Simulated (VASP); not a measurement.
**Nb4Si4Ir3 (a cell with a defect): single point with PBEsol**

Nb4Si4Ir3 (a cell with a defect):

```xyz
11
Lattice="6.2780 -0.1498 -0.0052 -0.0887 3.7519 0.0204 -0.0058 0.0392 7.2684" Properties=species:S:1:pos:R:3 pbc="T T T"
Si    4.4875    0.8425    2.7787
Si    4.7513    2.6516    6.3872
Si    1.3936    0.9914    0.8769
Si    1.6979    2.7818    4.4653
Nb    6.0603    0.8072    4.9582
Nb    3.0868    2.7250    1.0686
Nb    2.9240    1.0623    6.0023
Nb    0.1477    2.8326    2.4105
Ir    2.0459    0.8318    3.1288
Ir    0.8442    2.7993    6.9929
Ir    4.0578    2.6980    4.0341
```

```yaml
Program: VASP 6.6.1
Task: single point
Functional: PBEsol
Potentials_or_basis: VASP PAW PBE potentials, release 64 (Si, Nb_sv, Ir)
Cutoff: 400 eV
k_mesh: 3 × 5 × 3
Occupations: tetrahedron, width 0.1 eV
Spin: no spin polarisation
Dipole_correction: no
k_mesh_for_the_DOS: 5 × 8 × 5
Occupations_for_the_DOS: tetrahedron
Further_INCAR_settings: ALGO = Normal; EDIFF = 1e-06
```

| Property | Result |
| --- | --- |
| Valence electrons inside the program's atomic spheres | Si 1.70, 1.79, 1.73 (each value once); Nb 10.59, 10.70, 10.66, 10.63; Ir 8.86, 8.81, 8.83 |

Levels at points of the mesh, in eV from the Fermi level:
```tsv
k point	band 45	band 46	band 47	band 48	band 49	band 50	band 51	band 52
(0.00, 0.00, 0.00)	-0.68	-0.38	-0.06	0.30	0.65	0.80	0.84	1.07
(0.00, 0.50, 0.00)	-1.56	-0.64	-0.55	0.13	0.37	0.73	0.89	1.17
```

Run time: 23 min on 1 thread of Intel Xeon 8259CL, on a shared host, peak memory 0.59 GiB.

Caveat: spin-orbit coupling is left out, which moves the levels of the heavy elements.
